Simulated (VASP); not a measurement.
Write the native input for VASP 6.6.1 that does the following.

```yaml
Task: single point
Functional: LDA
Potentials_or_basis: VASP PAW LDA potentials, release 64 (W_sv, Se)
Cutoff: 520 eV
k_mesh: 9 × 9 × 2
Occupations: gaussian, width 0.05 eV
Spin: no spin polarisation
Dipole_correction: no
Further_INCAR_settings: ALGO = Normal; EDIFF = 1e-07; NBANDS = 35
```

The structure of WSe2 lies in POSCAR:

```
WSe2
1.0
    3.2486079436      0.0000000000      0.0000000000
   -1.6243039718      2.8133770061      0.0000000000
    0.0000000000      0.0000000000     23.6283233151
W Se
2 4
Direct
    0.6562396729      0.3333333333      0.1354666708
    0.3333187858      0.6666666667      0.8645333292
    0.3456462996      0.6666666667      0.2058884835
    0.6666717329      0.3333333333      0.9351101390
    0.3453104596      0.6666666667      0.0648898610
    0.6666788226      0.3333333333      0.7941115165
```

This cell differs from its parent crystal: atoms displaced along a vibrational mode.

One way to write it, as run:

INCAR

```
SYSTEM = WSe2
PREC = Accurate
ENCUT = 520
EDIFF = 1E-7
ISMEAR = 0
SIGMA = 0.05
LREAL = .FALSE.
LASPH = .TRUE.
NELM = 100
ALGO = Normal
ISIF = 2
LWAVE = .FALSE.
LCHARG = .FALSE.
NBANDS = 35
```

KPOINTS

```
Automatic mesh
0
G
  9 9 2
  0 0 0
```

Potentials or basis: VASP PAW LDA potentials, release 64 (W_sv, Se).

Launch:

```console
$ cat potpaw_LDA.64/W_sv/POTCAR potpaw_LDA.64/Se/POTCAR > POTCAR
$ mpirun -np 1 vasp_std > vasp.out
```

It gave:

The largest force is 1.434 eV/Å. The band gap on the k mesh is 1.34 eV (least direct gap 1.68 eV).

Caveat: the cell differs from its parent crystal (atoms displaced along a vibrational mode); there is no dipole correction, which matters where the two faces differ; spin-orbit coupling is left out, which moves the levels of the heavy elements.

Wall time 24 min on 1 thread of Intel Xeon 8259CL, on a shared host, peak memory 0.62 GiB.
